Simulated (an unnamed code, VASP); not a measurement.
One calculation of Mg, two programs

```
Mg
1.0
     3.13389    0.00000    0.00000
    -1.56695    2.71403    0.00000
     0.00000    0.00000   10.17940
Mg
4
Direct
  0.66667 0.33333 0.75000
  0.00000 0.00000 0.50000
  0.33333 0.66667 0.25000
  0.00000 0.00000 0.00000
```

Change from the starting cell: volume scaled by 0.96.

Alike in both runs: task single point; functional PBEsol; k mesh 10 × 10 × 3; occupations fermi-dirac, width 0.05 eV; no spin polarisation.

|  | VASP | unnamed code |
| --- | --- | --- |
| version | VASP 6.6.1 | unnamed code |
| potentials or method | VASP PAW PBE potentials, release 64 (Mg), cutoff 520 eV | all-electron LAPW, scalar-relativistic |

|  | VASP | unnamed code | unnamed code less VASP |
| --- | --- | --- | --- |
| gap on the k mesh at the Fermi level (eV) | none | none | - |
| pressure (GPa) | 1.8 | 1.8 | +0.01 |
| traceless stress, the component that is largest in VASP (GPa) | 0.48 | 0.49 | +0.010 |

VASP's potentials were made for PBE, not for PBEsol. A gap of «none» marks a metal or a gap that the smearing closes. The unnamed code ran all-electron here, and VASP with PAW potentials.

Run times:

|  | VASP | unnamed code |
| --- | --- | --- |
| wall time | not given | 4.6 s |
| run on | 1 core | 2 threads |
| processor | AMD EPYC 7R13 (Zen 3) | Arm Neoverse N1 |
| launch command | `mpirun -np 1 vasp_std > vasp.out` | `dft run input.yaml --threads 2 --pin off --max-ram 8192MiB --backend cpu --events-out ev --progress --plain --runs-dir out` |

Each run was timed once on a shared host, so it is rough. A run may also have computed things that aren't shown. The unnamed code was a development build. These times show the scale of the cost.
